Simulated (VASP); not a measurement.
# TiMoSe3 in VASP: notebook, part 2 of 2

VASP 6.6.1. The steps go on from the part before.

### Step 3. Single point, PBE, collinear spin

This run uses another cell than the first one, of 24.03 Å³/atom.

Input file INCAR:

```
  PREC = Accurate
  ENCUT = 500
  EDIFF = 1E-6
  ISMEAR = 0
  SIGMA = 0.15
  LREAL = F
  LASPH = T
  NELM = 200
  ALGO = Normal
  ISIF = 2
  LWAVE = F
  LCHARG = T
  ISPIN = 2
  MAGMOM = 1 1 0 0 0
  LORBIT = 11
  LMAXMIX = 4
  GGA = PE
  LELF = T
  LVHAR = T
  NBANDS = 34
  GGA_COMPAT = F
```

Input file KPOINTS:

```
Automatic mesh
0
Gamma
  3 3 3
```

Input file POSCAR:

```
TiMoSe3
1.0
    4.9341509933      0.0000000000      0.0000000000
    0.0000000000      4.9341509933      0.0000000000
    0.0000000000      0.0000000000      4.9341509933
Ti Mo Se
1 1 3
Direct
    0.0000000000      0.0000000000      0.0000000000
    0.5000000000      0.5000000000      0.5000000000
    0.5000000000      0.5000000000      0.0000000000
    0.0000000000      0.5000000000      0.5000000000
    0.5000000000      0.0000000000      0.5000000000
```

Potentials or basis: VASP PAW PBE potentials, release 64 (Ti_sv, Mo_sv, Se).

Command:

```bash
$ cat potpaw_PBE.64/Ti_sv/POTCAR potpaw_PBE.64/Mo_sv/POTCAR potpaw_PBE.64/Se/POTCAR > POTCAR
$ mpirun -np 1 vasp_std > vasp.out
```

OUTCAR:

```text
PREC = Accurate
   ENCUT = 500
   EDIFF = 1E-6
   ISMEAR = 0
   LREAL = F
   LASPH = T
   NELM = 200
   ISIF = 2
   ISPIN = 2
   LORBIT = 11
   GGA = PE

 ion  position               nearest neighbor table
   1  0.000  0.000  0.000-
   2  0.500  0.500  0.500-   3 2.47   4 2.47   5 2.47   3 2.47   5 2.47   4 2.47
   3  0.500  0.500  0.000-   2 2.47   2 2.47
   4  0.000  0.500  0.500-   2 2.47   2 2.47
   5  0.500  0.000  0.500-   2 2.47   2 2.47

  LATTYP: Found a simple cubic cell.
 ALAT       =     4.9341509933

  Lattice vectors:

 A1 = (   4.9341509933,   0.0000000000,   0.0000000000)
 A2 = (   0.0000000000,   4.9341509933,   0.0000000000)
 A3 = (   0.0000000000,   0.0000000000,   4.9341509933)

Analysis of symmetry for initial positions (statically):
=====================================================================
 Subroutine PRICEL returns:
 Original cell was already a primitive cell.

 Routine SETGRP: Setting up the symmetry group for a
 simple cubic supercell.

[... 479 lines left out ...]
  -------------------------------------------------------------------------------------
  Total       -0.0685838     -0.0685838     -0.0685838     -0.0000000      0.0000000     -0.0000000
  in kB       -0.9147346     -0.9147346     -0.9147346     -0.0000000      0.0000000     -0.0000000
  external PRESSURE =      -0.9147346 kB  Pullay stress =       0.0000000 kB

 VOLUME and BASIS-vectors are now :
 -----------------------------------------------------------------------------
  energy-cutoff  :      500.00
  volume of cell :      120.13
      direct lattice vectors                 reciprocal lattice vectors
     4.934150993  0.000000000  0.000000000     0.202669112  0.000000000  0.000000000
     0.000000000  4.934150993  0.000000000     0.000000000  0.202669112  0.000000000
     0.000000000  0.000000000  4.934150993     0.000000000  0.000000000  0.202669112

 POSITION                                       TOTAL-FORCE (eV/Angst)
 -----------------------------------------------------------------------------------
      0.00000      0.00000      0.00000         0.000000      0.000000      0.000000
      2.46708      2.46708      2.46708         0.000000      0.000000      0.000000
      2.46708      2.46708      0.00000         0.000000      0.000000      0.000000
      0.00000      2.46708      2.46708         0.000000      0.000000      0.000000
      2.46708      0.00000      2.46708         0.000000      0.000000      0.000000
 -----------------------------------------------------------------------------------
    total drift:                                0.000000      0.000000      0.000000

  FREE ENERGIE OF THE ION-ELECTRON SYSTEM (eV)
  ---------------------------------------------------
  free  energy   TOTEN  =       -26.9953601697 eV

  energy  without entropy=      -26.8864735422  energy(sigma->0) =      -26.94091686

 total charge

# of ion       s       p       d       tot
------------------------------------------
    1        2.079   5.959   1.887   9.926
    2        2.261   6.193   3.943  12.397
    3        1.461   2.364   0.043   3.868
    4        1.461   2.364   0.043   3.868
    5        1.461   2.364   0.043   3.868
--------------------------------------------------
tot          8.722  19.246   5.958  33.926

 magnetization (x)

# of ion       s       p       d       tot
------------------------------------------
    1        0.031   0.001  -0.048  -0.015
    2        0.008   0.009   1.046   1.064
    3        0.001  -0.013   0.006  -0.006
    4        0.001  -0.013   0.006  -0.006
    5        0.001  -0.013   0.006  -0.006
--------------------------------------------------
tot          0.041  -0.027   1.015   1.029
```

Wall time 73 s (1 thread of Intel Xeon (Emerald Rapids), shared host); peak memory 0.24 GiB.

What came out:

- Free energy: -26.9954 eV
- Pressure: -0.1 GPa
- Net moment: 1.28 μB per cell
- Site moments: Ti -0.01; Mo +1.06; Se -0.01 μB
- Valence electrons inside the program's atomic spheres: Ti 9.93; Mo 12.40; Se 3.87

Levels at points of the mesh, in eV from the Fermi level:
Spin up:
```csv
k point,band 21,band 22,band 23,band 24,band 25,band 26
"(0.00, 0.00, 0.00)",-0.78,-0.78,-0.78,-0.16,-0.16,-0.02
```
Spin down:
```tsv
k point	band 18	band 19	band 20	band 21	band 22	band 23	band 24	band 25	band 26	band 27
(0.00, 0.00, 0.00)	-1.23	-1.23	-1.23	-0.76	-0.76	-0.76	-0.42	-0.42	0.14	0.62
```

Caveat: the k points lie up to 0.42 Å⁻¹ apart.

### Step 4. Single point, PBE, collinear spin

This run uses another cell than the first one, of 23.79 Å³/atom.

Input file INCAR:

```
SYSTEM = TiMoSe3
PREC = Accurate ; ENCUT = 500
EDIFF = 1E-6 ; ISMEAR = 0
SIGMA = 0.15 ; LREAL = .FALSE.
LASPH = .TRUE. ; NELM = 200
ALGO = Normal ; ISIF = 2
LWAVE = .FALSE. ; LCHARG = .FALSE.
ISPIN = 2 ; MAGMOM = 1 1 0 0 0
LORBIT = 11 ; LMAXMIX = 4
GGA = PE ; NBANDS = 34
GGA_COMPAT = .FALSE.
```

Input file KPOINTS:

```
Automatic mesh
0
G
  3 3 3
  0 0 0
```

Input file POSCAR:

```
TiMoSe3
1.0
    4.9179399500      0.0000000000      0.0000000000
    0.0000000000      4.9179399500      0.0000000000
    0.0000000000      0.0000000000      4.9179399500
Ti Mo Se
1 1 3
Direct
    0.5000000000      0.5000000000      0.5000000000
    0.0000000000      0.0000000000      0.0000000000
    0.0000000000      0.5000000000      0.5000000000
    0.5000000000      0.0000000000      0.5000000000
    0.5000000000      0.5000000000      0.0000000000
```

Command:

```bash
$ cat potpaw_PBE.64/Ti_sv/POTCAR potpaw_PBE.64/Mo_sv/POTCAR potpaw_PBE.64/Se/POTCAR > POTCAR
$ mpirun -np 1 vasp_std > vasp.out
```

Run time: 54 s. Hardware: 1 thread of Intel Xeon (Emerald Rapids), shared host; peak memory 0.25 GiB.

Results (log left out):

| Quantity | Value |
| --- | --- |
| Free energy | -27.7962 eV |
| Pressure | 0.0 GPa |
| Net moment | 3.61 μB per cell |
| Site moments | Ti +0.32; Mo +3.54; Se -0.23 μB |
| Valence electrons inside the program's atomic spheres | Ti 10.30; Mo 11.94; Se 3.85 |

Levels at points of the mesh, in eV from the Fermi level:
Spin up:
| k point | band 20 | band 21 | band 22 | band 23 | band 24 | band 25 | band 26 | band 27 | band 28 | band 29 |
| --- | --- | --- | --- | --- | --- | --- | --- | --- | --- | --- |
| (0.00, 0.00, 0.00) | -1.20 | -1.20 | -1.20 | -0.41 | -0.38 | -0.38 | -0.38 | -0.06 | -0.06 | -0.06 |
Spin down:
| k point | band 17 | band 18 | band 19 | band 20 | band 21 | band 22 | band 23 | band 24 |
| --- | --- | --- | --- | --- | --- | --- | --- | --- |
| (0.00, 0.00, 0.00) | -1.55 | -0.55 | -0.55 | -0.55 | -0.13 | -0.13 | -0.13 | 0.77 |

Caveat: the k points lie up to 0.43 Å⁻¹ apart.

### Step 5. Single point, PBE, collinear spin

This run uses another cell than the first one, of 24.02 Å³/atom.

Input file INCAR:

```
ALGO     = Normal         # electronic algorithm
EDIFF    = 1E-6           # SCF threshold, eV
ENCUT    = 500            # plane-wave cutoff, eV
GGA      = PE             # functional
GGA_COMPAT= F            
ISIF     = 2              # what is computed and relaxed
ISMEAR   = 0              # smearing method
ISPIN    = 2              # spin polarisation
LASPH    = T              # aspherical terms in the spheres
LCHARG   = F              # write CHGCAR
LMAXMIX  = 4              # l up to which the mixer works
LORBIT   = 11             # projections on sites
LREAL    = F              # projectors in reciprocal space
LWAVE    = F              # write WAVECAR
MAGMOM   = 1 1 0 0 0      # initial moments
NBANDS   = 34             # bands
NELM     = 200            # most SCF steps
PREC     = Accurate       # precision mode
SIGMA    = 0.15           # smearing width, eV
```

Input file KPOINTS:

```
k-points
0
Gamma
  3 3 3
```

Input file POSCAR:

```
TiMoSe3
1.0
    4.8986127373      0.0000000000      0.0000000000
    0.0000000000      4.8986127373      0.0000000000
    0.0000000000      0.0000000000      5.0039198630
Ti Mo Se
1 1 3
Direct
    0.5000000000      0.5000000000      0.5000000000
    0.0000000000      0.0000000000      0.0000000000
    0.0000000000      0.0000000000      0.5000000000
    0.5000000000      0.0000000000      0.0000000000
    0.0000000000      0.5000000000      0.0000000000
```

Potentials or basis: VASP PAW PBE potentials, release 64 (Ti_sv, Mo_sv, Se).

Command:

```bash
$ cat potpaw_PBE.64/Ti_sv/POTCAR potpaw_PBE.64/Mo_sv/POTCAR potpaw_PBE.64/Se/POTCAR > POTCAR
$ mpirun -np 1 vasp_std > vasp.out
```

OUTCAR:

```text
EDIFF = 1E-6
   ENCUT = 500
   GGA = PE
   ISIF = 2
   ISMEAR = 0
   ISPIN = 2
   LASPH = T
   LORBIT = 11
   LREAL = F
   NELM = 200
   PREC = Accurate

 ion  position               nearest neighbor table
   1  0.500  0.500  0.500-
   2  0.000  0.000  0.000-   4 2.45   5 2.45   5 2.45   4 2.45   3 2.50   3 2.50
   3  0.000  0.000  0.500-   2 2.50   2 2.50
   4  0.500  0.000  0.000-   2 2.45   2 2.45
   5  0.000  0.500  0.000-   2 2.45   2 2.45

  LATTYP: Found a simple tetragonal cell.
 ALAT       =     4.8986127373
[... 656 lines left out ...]
     0.000000000  4.898612737  0.000000000     0.000000000  0.204139428  0.000000000
     0.000000000  0.000000000  5.003919863     0.000000000  0.000000000  0.199843328

 POSITION                                       TOTAL-FORCE (eV/Angst)
 -----------------------------------------------------------------------------------
      2.44931      2.44931      2.50196         0.000000      0.000000      0.000000
      0.00000      0.00000      0.00000         0.000000      0.000000      0.000000
      0.00000      0.00000      2.50196         0.000000      0.000000      0.000000
      2.44931      0.00000      0.00000         0.000000      0.000000      0.000000
      0.00000      2.44931      0.00000         0.000000      0.000000      0.000000
 -----------------------------------------------------------------------------------
    total drift:                                0.000000      0.000000      0.000000

  FREE ENERGIE OF THE ION-ELECTRON SYSTEM (eV)
  ---------------------------------------------------
  free  energy   TOTEN  =       -26.9921047578 eV

  energy  without entropy=      -26.8904601575  energy(sigma->0) =      -26.94128246

 total charge

# of ion       s       p       d       tot
------------------------------------------
    1        2.079   5.960   1.889   9.927
    2        2.261   6.193   3.945  12.400
    3        1.459   2.356   0.039   3.854
    4        1.462   2.370   0.045   3.877
    5        1.462   2.370   0.045   3.877
--------------------------------------------------
tot          8.723  19.248   5.963  33.934

 magnetization (x)

# of ion       s       p       d       tot
------------------------------------------
    1        0.030   0.001  -0.089  -0.058
    2        0.008   0.009   1.054   1.071
    3        0.002   0.002   0.005   0.009
    4        0.000  -0.016   0.006  -0.009
    5        0.000  -0.016   0.006  -0.009
--------------------------------------------------
tot          0.041  -0.019   0.981   1.003
```

stdout:

```text
POSCAR found type information on POSCAR TiMoSe
 POSCAR found :  3 types and       5 ions
 scaLAPACK will be used
 LDA part: xc-table for (Slater+PW92), standard interpolation
 POSCAR, INCAR and KPOINTS ok, starting setup
 FFT: planning ... GRIDC
 FFT: planning ... GRID_SOFT
 FFT: planning ... GRID
 WAVECAR not read
 entering main loop
```

Run time: 2 min. Hardware: 1 thread of Intel Xeon 8481C, shared host; peak memory 0.26 GiB.

What came out:

| Property | Result |
| --- | --- |
| Free energy | -26.9921 eV |
| Pressure | 0.1 GPa |
| Net moment | 1.25 μB per cell |
| Site moments | Ti -0.06; Mo +1.07; Se +0.01, -0.01 (each value once) μB |
| Valence electrons inside the program's atomic spheres | Ti 9.93; Mo 12.40; Se 3.85, 3.88 (each value once) |

Levels at points of the mesh, in eV from the Fermi level:
Spin up:
```
           k point  band 18  band 19  band 20  band 21  band 22  band 23  band 24  band 25  band 26  band 27
(0.00, 0.00, 0.00)    -1.65    -1.62    -1.62    -0.80    -0.78    -0.78    -0.23    -0.10     0.00     0.04
```
Spin down:
| k point | band 17 | band 18 | band 19 | band 20 | band 21 | band 22 | band 23 | band 24 | band 25 | band 26 |
| --- | --- | --- | --- | --- | --- | --- | --- | --- | --- | --- |
| (0.00, 0.00, 0.00) | -1.59 | -1.27 | -1.22 | -1.22 | -0.77 | -0.76 | -0.76 | -0.52 | -0.36 | 0.13 |

Caveat: the k points lie up to 0.43 Å⁻¹ apart.

### Step 6. The runs side by side

```csv
cell,gap on the mesh (eV),pressure (GPa),moment (μB)
"a = 4.922 Å, 5 atoms, atomic positions A",none,-0.1,3.62
"a = 4.934 Å, 5 atoms, atomic positions B",none,-0.1,1.28
"a = 4.918 Å, 5 atoms, atomic positions A",none,0.0,3.61
"a = 4.899, b = 4.899, c = 5.004 Å, 5 atoms, atomic positions B",none,0.1,1.25
```

Alike in all rows: task single point; level PBE; potentials or basis VASP PAW PBE potentials, release 64 (Ti_sv, Mo_sv, Se); spin collinear; k mesh 3 × 3 × 3; cutoff (eV) 500; smearing gaussian 0.15 eV.

Caveats: all runs use coarse meshes.

Total energies depend on the potentials used, so only differences within one code and one set of settings carry meaning.
